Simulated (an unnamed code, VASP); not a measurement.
## One calculation of Mo, two programs

Contents of INCAR:

```
SYSTEM = Mo
PREC = Accurate
ENCUT = 520
EDIFF = 1E-7
ISMEAR = 0
SIGMA = 0.15
LREAL = .False.
LASPH = .True.
NELM = 100
ALGO = Fast
ISIF = 2
LWAVE = .False.
LCHARG = .True.
GGA = PE
LELF = .True.
LVHAR = .True.
NBANDS = 13
```

The input KPOINTS:

```
regular mesh
0
Gamma
  22 22 22
  0 0 0
```

File POSCAR:

```
Mo
1.0
   -0.9611293407      1.6759550037      1.6759550037
    1.6759550037     -0.9611293407      1.6759550037
    1.6759550037      1.6759550037     -0.9611293407
Mo
1
Direct
    0.0000000000      0.0000000000      0.0000000000
```

Input for the unnamed code:

```yaml
crystal:
  lattice:
    - [-0.9611293407, 1.6759550037, 1.6759550037]
    - [1.6759550037, -0.9611293407, 1.6759550037]
    - [1.6759550037, 1.6759550037, -0.9611293407]
  atoms:
    - { symbol: Mo, position: [0.0, 0.0, 0.0] }
basis:
  ecutwfc: 420
kpoints:
  mp_grid: { grid: [22, 22, 22] }
hamiltonian:
  xc: pbe
scf:
  occupations: { method: gaussian, width: 0.15 }
output:
  forces: true
  stress: true
  eigenvalues: true
  write_density: true
  write_potential: true
  elf: true
  volumetric_format: npy
```

Alike in both runs: task single point; functional PBE; k mesh 22 × 22 × 22; occupations gaussian, width 0.15 eV; no spin polarisation.

|  | VASP | unnamed code |
| --- | --- | --- |
| version | VASP 6.6.1 | unnamed code |
| potentials or method | VASP PAW PBE potentials, release 64 (Mo_sv) | scalar-relativistic, plane waves, PAW |
| plane-wave cutoff (eV) | 520 | 420 |
| valence electrons in the cell | 14 | 14 |

The unnamed code gave:

```
gap on the k mesh at the Fermi level (eV)                     : none
pressure (GPa)                                                : 10.5
traceless stress, the component that is largest in VASP (GPa) : -6.47
```

Which values does VASP return?

gap on the k mesh at the Fermi level (eV): none; pressure (GPa): 11.1; traceless stress, the component that is largest in VASP (GPa): -6.48.

A gap of «none» marks a metal or a gap that the smearing closes.

Time and hardware:

|  | unnamed code | VASP |
| --- | --- | --- |
| wall time | 12 s | not given |
| run on | 1 thread | 1 core |
| processor | AMD EPYC 7R43 (Zen 3) | AMD EPYC 9R45 (Zen 5) |
| launch command | `dft run input.yaml --threads 1 --pin off --max-ram 2048MiB --backend cpu --events-out ev --progress --plain --runs-dir out` | `mpirun -np 1 vasp_std > vasp.out` |

Each time is that of a single run on a shared host, so it is rough. A time includes anything else that the run computed. The unnamed code was a development build. These times show the scale of the cost.
